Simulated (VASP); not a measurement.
Input of a VASP 6.6.1 run:

INCAR

```
SYSTEM = InH2F3
PREC     = Accurate       ! precision mode
ENCUT    = 600            ! plane-wave cutoff, eV
EDIFF    = 1E-6           ! SCF threshold, eV
ISMEAR   = 0              ! smearing method
SIGMA    = 0.02           ! smearing width, eV
LREAL    = .False.        ! projectors in reciprocal space
LASPH    = .True.         ! aspherical terms in the spheres
NELM     = 120            ! most SCF steps
ALGO     = Normal         ! electronic algorithm
ISIF     = 2              ! what is computed and relaxed
LWAVE    = .False.        ! write WAVECAR
LCHARG   = .False.        ! write CHGCAR
GGA      = PE             ! functional
NBANDS   = 27             ! bands
GGA_COMPAT= .False.
```

File KPOINTS:

```
regular mesh
0
Gamma
  6 6 6
  0 0 0
```

POSCAR

```
InH2F3
1.0
    2.9611663160      1.7096301697      2.4558713658
   -2.9611663160      1.7096301697      2.4558713658
    0.0000000000     -3.4192603394      2.4558713658
In H F
1 2 3
Direct
    0.0000000000      0.0000000000      0.0000000000
    0.5507047311      0.5507047311      0.5507047311
    0.4492952689      0.4492952689      0.4492952689
    0.0000000000      0.5000000000      0.0000000000
    0.5000000000      0.0000000000      0.0000000000
    0.0000000000      0.0000000000      0.5000000000
```

Potentials or basis: VASP PAW PBE potentials, release 64 (In_d, H, F).

Launch:

```console
$ cat potpaw_PBE.64/In_d/POTCAR potpaw_PBE.64/H/POTCAR potpaw_PBE.64/F/POTCAR > POTCAR
$ mpirun -np 1 vasp_std > vasp.out
```

Problem. What does it give for the band gap on the k mesh?

Solution. 3.81 eV (least direct gap 4.26 eV).

Problem. What does it give for the largest force?

Solution. 0.020 eV/Å.

Problem. Estimate the pressure.

Solution. 0.1 GPa.

Stress tensor (GPa, compression positive):
```
0.16 0.00 0.00
0.00 0.16 0.00
0.00 0.00 0.05
```

Caveat: spin-orbit coupling is left out, which moves the levels of the heavy elements. A k mesh can miss the band edges.

The PBE single point behind this (6 atoms in its input) needed 38 s (wall time) on one MPI rank of Intel Xeon (Emerald Rapids). The host was shared, so the time is rough.
